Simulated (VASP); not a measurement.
NbTe7: single point with PBE

NbTe7:

```
CELL_PARAMETERS angstrom
0.00000 4.75172 4.75172
4.75172 0.00000 4.75172
4.75172 4.75172 0.00000
ATOMIC_POSITIONS crystal
Nb 0.00000 0.00000 0.00000
Te 0.50000 0.50000 0.50000
Te 0.50000 0.00000 0.00000
Te 0.50000 0.00000 0.50000
Te 0.00000 0.50000 0.50000
Te 0.00000 0.50000 0.00000
Te 0.50000 0.50000 0.00000
Te 0.00000 0.00000 0.50000
```

The cell was generated, and may not be a known phase.

* Program: VASP 6.6.1
* Task: single point
* Functional: PBE
* Potentials or basis: VASP PAW PBE potentials, release 64 (Nb_sv, Te)
* Cutoff: 500 eV
* k mesh: 3 × 3 × 3
* Occupations: gaussian, width 0.2 eV
* Spin: no spin polarisation
* Dipole correction: no
* Further INCAR settings: ALGO = Normal; EDIFF = 1e-06; NBANDS = 38

```
Pressure               : -0.5 GPa
Band gap on the k mesh : zero (an odd number of electrons rules out a gap without spin polarisation)
```

Levels at points of the mesh, in eV from the Fermi level:
```csv
k point,band 23,band 24,band 25,band 26,band 27,band 28,band 29,band 30,band 31,band 32
"(0.00, 0.00, 0.00)",-0.15,-0.15,-0.15,-0.10,-0.10,-0.03,-0.03,-0.03,1.75,1.75
```

Run time: 80 s on 1 thread of Intel(R) Xeon(R) Processor (Emerald Rapids) (shared host), peak memory 0.34 GiB.

Caveat: the k points lie up to 0.38 Å⁻¹ apart, too coarse for converged energies and pressures of a metal; spin-orbit coupling is left out, which moves the levels of the heavy elements; an odd number of electrons without spin polarisation forces a metal; a magnetic or distorted state may lie lower.
